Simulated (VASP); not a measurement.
# Na2S (Fm-3m) in VASP: further runs

Runs on Na2S. Level: PBEsol. Tasks: single point.

All numbers are computed with VASP 6.6.1; they aren't measurements. Logs are shortened: lines on timing, memory, paths and dates and some standing lists are left out, and cuts for length are marked.

## Step 1: The cell of the first run

The structure is cubic, space group Fm-3m (No. 225). The conventional cell has a = 6.547 Å, b = 6.547 Å, c = 6.547 Å, α = 90.00°, β = 90.00°, γ = 90.00°. Within 3.7 Å of S (site symmetry m-3m) lie 8 Na at 2.83 Å. Na (site symmetry -43m) has 4 S at 2.83 Å and 6 Na at 3.27 Å within 3.7 Å.

## Step 2: Single point, PBEsol (23.39 Å³/atom)

File INCAR:

```
ALGO = Normal ; EDIFF = 1E-6
ENCUT = 500 ; GGA = PS
GGA_COMPAT = False ; ISIF = 2
ISMEAR = -1 ; LASPH = True
LCHARG = False ; LREAL = False
LWAVE = False ; NBANDS = 17
NELM = 120 ; PREC = Accurate
SIGMA = 0.05
```

File KPOINTS:

```
k-points
0
Gamma
  7 7 7
```

File POSCAR:

```
Na2S
1.0
    0.0000000000      3.2735000000      3.2735000000
    3.2735000000      0.0000000000      3.2735000000
    3.2735000000      3.2735000000      0.0000000000
S Na
1 2
Direct
    0.0000000000      0.0000000000      0.0000000000
    0.7500000000      0.7500000000      0.7500000000
    0.2500000000      0.2500000000      0.2500000000
```

Potentials or basis: VASP PAW PBE potentials, release 64 (S, Na_pv).

On the command line:

```
> cat potpaw_PBE.64/S/POTCAR potpaw_PBE.64/Na_pv/POTCAR > POTCAR
> mpirun -np 1 vasp_std > vasp.out
```

OUTCAR:

```text
EDIFF = 1E-6
   ENCUT = 500
   GGA = PS
   ISIF = 2
   ISMEAR = -1
   LASPH = True
   LREAL = False
   NELM = 120
   PREC = Accurate

 ion  position               nearest neighbor table
   1  0.000  0.000  0.000-
   2  0.750  0.750  0.750-
   3  0.250  0.250  0.250-

  LATTYP: Found a face centered cubic cell.
 ALAT       =     6.5470000000

  Lattice vectors:

 A1 = (   0.0000000000,   3.2735000000,   3.2735000000)
 A2 = (   3.2735000000,   0.0000000000,   3.2735000000)
 A3 = (   3.2735000000,   3.2735000000,   0.0000000000)

Analysis of symmetry for initial positions (statically):
=====================================================================
 Subroutine PRICEL returns:
 Original cell was already a primitive cell.

 Routine SETGRP: Setting up the symmetry group for a
 face centered cubic supercell.

 Subroutine GETGRP returns: Found 48 space group operations
 (whereof 48 operations were pure point group operations)
 out of a pool of 48 trial point group operations.

The static configuration has the point symmetry O_h .

Analysis of symmetry for dynamics (positions and initial velocities):
=====================================================================
 Subroutine PRICEL returns:
 Original cell was already a primitive cell.

 Routine SETGRP: Setting up the symmetry group for a
 face centered cubic supercell.

 Subroutine GETGRP returns: Found 48 space group operations
 (whereof 48 operations were pure point group operations)
 out of a pool of 48 trial point group operations.

The dynamic configuration has the point symmetry O_h .

 Subroutine INISYM returns: Found 48 space group operations
 (whereof 48 operations are pure point group operations),
 and found     1 'primitive' translations

----------------------------------------------------------------------------------------

                                     Primitive cell

  volume of cell :      70.1564

  direct lattice vectors                    reciprocal lattice vectors
     0.000000000  3.273500000  3.273500000    -0.152741714  0.152741714  0.152741714
     3.273500000  0.000000000  3.273500000     0.152741714 -0.152741714  0.152741714
     3.273500000  3.273500000  0.000000000     0.152741714  0.152741714 -0.152741714

  length of vectors
     4.629428096  4.629428096  4.629428096     0.264556409  0.264556409  0.264556409

  position of ions in fractional coordinates (direct lattice)
     0.000000000  0.000000000  0.000000000
     0.750000000  0.750000000  0.750000000
     0.250000000  0.250000000  0.250000000

  ion indices of the primitive-cell ions
   primitive index   ion index
                 1           1
                 2           2
                 3           3

----------------------------------------------------------------------------------------

 KPOINTS: k-points

Automatic generation of k-mesh.
 Grid dimensions read from file:
 generate k-points for:    7    7    7

 Generating k-lattice:

  Cartesian coordinates                     Fractional coordinates (reciprocal lattice)
    -0.021820245  0.021820245  0.021820245     0.142857143  0.000000000  0.000000000
     0.021820245 -0.021820245  0.021820245     0.000000000  0.142857143  0.000000000
     0.021820245  0.021820245 -0.021820245     0.000000000  0.000000000  0.142857143

  Length of vectors
     0.037793773  0.037793773  0.037793773

  Shift w.r.t. Gamma in fractional coordinates (k-lattice)
     0.000000000  0.000000000  0.000000000

 Subroutine IBZKPT returns following result:
 ===========================================

 Found     20 irreducible k-points:

 Following reciprocal coordinates:
            Coordinates               Weight
  0.000000  0.000000  0.000000      1.000000
  0.142857  0.000000  0.000000      8.000000
  0.285714  0.000000  0.000000      8.000000
  0.428571  0.000000  0.000000      8.000000
  0.142857  0.142857  0.000000      6.000000
  0.285714  0.142857  0.000000     24.000000
[... 12 lines left out ...]
 -0.428571  0.428571  0.142857     24.000000
 -0.285714  0.428571  0.142857     24.000000
   k-points           NKPTS =     20   k-points in BZ     NKDIM =     20   number of bands    NBANDS=     17
   number of dos      NEDOS =    301   number of ions     NIONS =      3
   total plane-waves  NPLWV =  46656
   dimension x,y,z NGX =    36 NGY =   36 NGZ =   36
   dimension x,y,z NGXF=    72 NGYF=   72 NGZF=   72
   ions per type =               1   2
   NGX,Y,Z   is equivalent  to a cutoff of  12.93, 12.93, 12.93 a.u.
   NGXF,Y,Z  is equivalent  to a cutoff of  25.86, 25.86, 25.86 a.u.
 SYSTEM =  unknown system
   PREC   = accura    normal or accurate (medium, high low for compatibility)
   ISTART =      0    job   : 0-new  1-cont  2-samecut
   ICHARG =      2    charge: 1-file 2-atom 10-const
   ISPIN  =      1    spin polarized calculation?
   LNONCOLLINEAR =      F non collinear calculations
   LSORBIT =      F    spin-orbit coupling
   LASPH  =      T    aspherical Exc in radial PAW
   ENCUT  =  500.0 eV  36.75 Ry    6.06 a.u.   8.44  8.44  8.44*2*pi/ulx,y,z
   NELM   =    120;   NELMIN=  2; NELMDL= -5     # of ELM steps
   EDIFF  = 0.1E-05   stopping-criterion for ELM
   LREAL  =      F    real-space projection
   EDIFFG = 0.1E-04   stopping-criterion for IOM
   NSW    =      0    number of steps for IOM
   IBRION =     -1    ionic relax: 0-MD 1-quasi-New 2-CG
   NFREE  =      0    steps in history (QN), initial steepest desc. (CG)
   ISIF   =      2    stress and relaxation
   ISYM   =      2    0-nonsym 1-usesym 2-fastsym
   POTIM  = 0.5000    time-step for ionic-motion
   TEBEG  =    0.0;   TEEND  =   0.0 temperature during run
   PSTRESS=    0.0 pullay stress
   NELECT =      20.0000    total number of electrons
   NUPDOWN=      -1.0000    fix difference up-down
   EMIN   =  10.00;   EMAX   =-10.00  energy-range for DOS
   EFERMI =   0.00;   METHOD = LEGACY
   ISMEAR =    -1;   SIGMA  =   0.05  broadening in eV -4-tet -1-fermi 0-gaus
   EFERMI_NEDOS =   21; number of points for ismear=-14 and -15
   IALGO  =     38    algorithm
   IMIX   =      4    mixing-type and parameters
     AMIX     =   0.40;   BMIX     =  1.00
     AMIX_MAG =   1.60;   BMIX_MAG =  1.00
  volume/ion in A,a.u.               =      23.39       157.81
  Fermi-wavevector in a.u.,A,eV,Ry     =   1.077447  2.036079 15.794888  1.160892
  Thomas-Fermi vector in A             =   2.213359
   LORBIT       =      0    0 simple, 1 ext, 2 COOP (PROOUT), +10 PAW based schemes
   GGA     = PS    functional components
   LHFCALC =     F    Hartree Fock is set to
   AEXX    =    0.0000 exact exchange contribution
   IVDW    =     0    specifies the selected vdW correction
   LEPSILON=     F    determine dielectric tensor
   LRPA    =     F    only Hartree local field effects (RPA)
 non-spin polarized calculation
  energy-cutoff  :      500.00
  volume of cell :       70.16
 maximum number of plane-waves:      1807
 NGX is ok and might be reduce to    36
   NGX = 17   NGY = 17   NGZ = 17

 number of electron      19.9999989 magnetization

 Free energy of the ion-electron system (eV)
  ---------------------------------------------------
  ext. energy  EPLUGINS =         0.00000000
  ---------------------------------------------------
  free energy    TOTEN  =       -10.37297932 eV

  energy without entropy =      -10.37297932  energy(sigma->0) =      -10.37297932

 E-fermi :   1.1801     XC(G=0):  -7.9429

 val. band max:        0.1003140195   @ k =   0.0000   0.0000   0.0000
 cond. band min:       2.4574577867   @ k =   0.0000   0.0000   0.0000
 fundamental gap:      2.3571437672
 Fermi energy:         1.1800764530

 k-point     1 :       0.0000    0.0000    0.0000
  band No.  band energies     occupation
      1     -21.9716      2.00000
      2     -21.9716      2.00000
      3     -21.9715      2.00000
      4     -21.9170      2.00000
      5     -21.9170      2.00000
      6     -21.9170      2.00000
[... 9 lines left out ...]
     16       9.3914      0.00000
     17      11.1767      0.00000

 k-point     2 :       0.1429    0.0000    0.0000
  band No.  band energies     occupation
      1     -21.9698      2.00000
      2     -21.9690      2.00000
      3     -21.9690      2.00000
      4     -21.9211      2.00000
      5     -21.9199      2.00000
      6     -21.9199      2.00000
[... 9 lines left out ...]
     16       8.9508      0.00000
     17      10.6455      0.00000

 k-point     3 :       0.2857    0.0000    0.0000
  band No.  band energies     occupation
      1     -21.9647      2.00000
      2     -21.9619      2.00000
      3     -21.9619      2.00000
      4     -21.9316      2.00000
      5     -21.9278      2.00000
      6     -21.9278      2.00000
[... 9 lines left out ...]
     16       9.3943      0.00000
     17      10.2821      0.00000

 k-point     4 :       0.4286    0.0000    0.0000
  band No.  band energies     occupation
      1     -21.9566      2.00000
      2     -21.9513      2.00000
      3     -21.9513      2.00000
      4     -21.9440      2.00000
      5     -21.9390      2.00000
      6     -21.9390      2.00000
[... 9 lines left out ...]
     16      10.7589      0.00000
     17      10.8674      0.00000
[... 263 lines left out ...]
      1     -21.9835      2.00000
      2     -21.9763      2.00000
      3     -21.9533      2.00000
      4     -21.9397      2.00000
      5     -21.9193      2.00000
      6     -21.9120      2.00000
[... 9 lines left out ...]
     16      10.6799      0.00000
     17      12.1256      0.00000

 k-point    19 :      -0.4286    0.4286    0.1429
  band No.  band energies     occupation
      1     -21.9920      2.00000
      2     -21.9845      2.00000
      3     -21.9686      2.00000
      4     -21.9240      2.00000
      5     -21.9089      2.00000
      6     -21.9077      2.00000
[... 9 lines left out ...]
     16      11.0835      0.00000
     17      12.4112      0.00000

 k-point    20 :      -0.2857    0.4286    0.1429
  band No.  band energies     occupation
      1     -21.9924      2.00000
      2     -21.9842      2.00000
      3     -21.9551      2.00000
      4     -21.9379      2.00000
      5     -21.9107      2.00000
      6     -21.9059      2.00000
[... 9 lines left out ...]
     16      10.5071      0.00000
     17      12.6150      0.00000

------------------------ aborting loop because EDIFF is reached ----------------------------------------

  FORCE on cell =-STRESS in cart. coord.  units (eV):
  Direction    XX          YY          ZZ          XY          YZ          ZX
  --------------------------------------------------------------------------------------
  -------------------------------------------------------------------------------------
  Total       -0.2396314     -0.2396314     -0.2396314      0.0000000      0.0000000      0.0000000
  in kB       -5.4725200     -5.4725200     -5.4725200      0.0000000      0.0000000      0.0000000
  external PRESSURE =      -5.4725200 kB  Pullay stress =       0.0000000 kB

 VOLUME and BASIS-vectors are now :
 -----------------------------------------------------------------------------
  energy-cutoff  :      500.00
  volume of cell :       70.16
      direct lattice vectors                 reciprocal lattice vectors
     0.000000000  3.273500000  3.273500000    -0.152741714  0.152741714  0.152741714
     3.273500000  0.000000000  3.273500000     0.152741714 -0.152741714  0.152741714
     3.273500000  3.273500000  0.000000000     0.152741714  0.152741714 -0.152741714

 POSITION                                       TOTAL-FORCE (eV/Angst)
 -----------------------------------------------------------------------------------
      0.00000      0.00000      0.00000        -0.000000     -0.000000      0.000000
      4.91025      4.91025      4.91025         0.000000      0.000000      0.000000
      1.63675      1.63675      1.63675        -0.000000     -0.000000     -0.000000
 -----------------------------------------------------------------------------------
    total drift:                                0.000000      0.000000      0.000000

  FREE ENERGIE OF THE ION-ELECTRON SYSTEM (eV)
  ---------------------------------------------------
  free  energy   TOTEN  =       -10.3729793215 eV

  energy  without entropy=      -10.3729793214  energy(sigma->0) =      -10.37297932
```

Run time: 16 s. Hardware: 1 thread of Intel Xeon 6975P-C (Granite Rapids), shared host; peak memory 0.19 GiB.

What came out:

* Free energy: -10.3730 eV
* Pressure: -0.5 GPa
* Band gap on the k mesh: 2.36 eV

Levels at points of the mesh, in eV from the valence-band top:
```
           k point  band 8  band 9  band 10  band 11  band 12  band 13
(0.00, 0.00, 0.00)    0.00    0.00     0.00     2.36     7.65     7.65
```

Caveat: the PAW data sets were made with another functional, which shifts forces and pressure a little.

## Step 3: Single point, PBEsol (23.85 Å³/atom)

This run uses another cell than the first one, of 23.85 Å³/atom.

File INCAR:

```
PREC     = Accurate       # precision mode
ENCUT    = 500            # plane-wave cutoff, eV
EDIFF    = 1E-6           # SCF threshold, eV
ISMEAR   = -1             # smearing method
SIGMA    = 0.05           # smearing width, eV
LREAL    = False          # projectors in reciprocal space
LASPH    = True           # aspherical terms in the spheres
NELM     = 120            # most SCF steps
ALGO     = Normal         # electronic algorithm
ISIF     = 2              # what is computed and relaxed
LWAVE    = False          # write WAVECAR
LCHARG   = False          # write CHGCAR
GGA      = PS             # functional
NBANDS   = 17             # bands
GGA_COMPAT= False
```

File KPOINTS:

```
Automatic mesh
0
Gamma
  7 7 7
```

File POSCAR:

```
Na2S
1.0
    0.0000000000      3.2951794397      3.2951794397
    3.2951794397      0.0000000000      3.2951794397
    3.2951794397      3.2951794397      0.0000000000
S Na
1 2
Direct
    0.0000000000      0.0000000000      0.0000000000
    0.7500000000      0.7500000000      0.7500000000
    0.2500000000      0.2500000000      0.2500000000
```

Potentials or basis: VASP PAW PBE potentials, release 64 (S, Na_pv).

On the command line:

```
> cat potpaw_PBE.64/S/POTCAR potpaw_PBE.64/Na_pv/POTCAR > POTCAR
> mpirun -np 1 vasp_std > vasp.out
```

Run time: 13 s. Hardware: 1 thread of Intel Xeon 6975P-C (Granite Rapids), shared host; peak memory 0.18 GiB.

The run converged. Its results:

* Free energy: -10.3662 eV
* Pressure: -1.1 GPa
* Band gap on the k mesh: 2.30 eV

Levels at points of the mesh, in eV from the valence-band top:
```tsv
k point	band 8	band 9	band 10	band 11	band 12	band 13
(0.00, 0.00, 0.00)	0.00	0.00	0.00	2.30	7.59	7.59
```

Caveat: the PAW data sets were made with another functional, which shifts forces and pressure a little.
